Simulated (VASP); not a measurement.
BaZr2: single point with PBE

BaZr2:

```xyz
6
Lattice="3.4028 0.0000 0.0000 -1.7014 2.9469 0.0000 0.0000 0.0000 17.6313" Properties=species:S:1:pos:R:3 pbc="T T T"
Ba    0.0000    1.9646    4.4078
Ba    1.7014    0.9823   13.2235
Zr    0.0000    1.9646    9.9923
Zr    1.7014    0.9823    1.1766
Zr    0.0000    1.9646   16.4547
Zr    1.7014    0.9823    7.6390
```

| Item | Value |
| --- | --- |
| Program | VASP 6.6.1 |
| Task | single point |
| Functional | PBE |
| Potentials or basis | VASP PAW PBE potentials, release 64 (Ba_sv, Zr_sv) |
| Cutoff | 520 eV |
| k mesh | 6 × 6 × 2 |
| Occupations | gaussian, width 0.1 eV |
| Spin | no spin polarisation |
| Dipole correction | no |
| Further INCAR settings | ALGO = Fast; EDIFF = 1e-06; NBANDS = 43 |

```yaml
Pressure: 0.5 GPa
Largest_force: 0.016 eV/Å
Band_gap_on_the_k_mesh: zero (bands 34 and 35 overlap by 0.95 eV)
```

Forces in eV/Å, atoms in the order of the input:
```
Ba   0.000  0.000  0.000
Ba   0.000  0.000  0.000
Zr   0.000  0.000 -0.016
Zr   0.000  0.000 -0.016
Zr   0.000  0.000  0.016
Zr   0.000  0.000  0.016
```

Stress tensor (GPa, compression positive):
```
0.52 0.00 0.00
0.00 0.52 0.00
0.00 0.00 0.31
```

Levels at points of the mesh, in eV from the Fermi level:
```tsv
k point	band 32	band 33	band 34	band 35	band 36	band 37
(0.00, 0.00, 0.00)	0.26	0.41	0.63	0.63	0.65	0.65
(0.50, 0.00, 0.00)	-1.25	-0.80	-0.56	-0.28	0.35	0.69
(0.00, 0.00, 0.50)	0.12	0.64	0.64	0.64	0.64	0.77
(0.50, 0.00, 0.50)	-1.04	-0.89	-0.89	-0.06	-0.06	0.73
```

Wall time 16 min on 1 thread of Oxide Virtual Turin-like Processor, on a shared host, peak memory 0.34 GiB.

Caveat: spin-orbit coupling is left out, which moves the levels of the heavy elements.
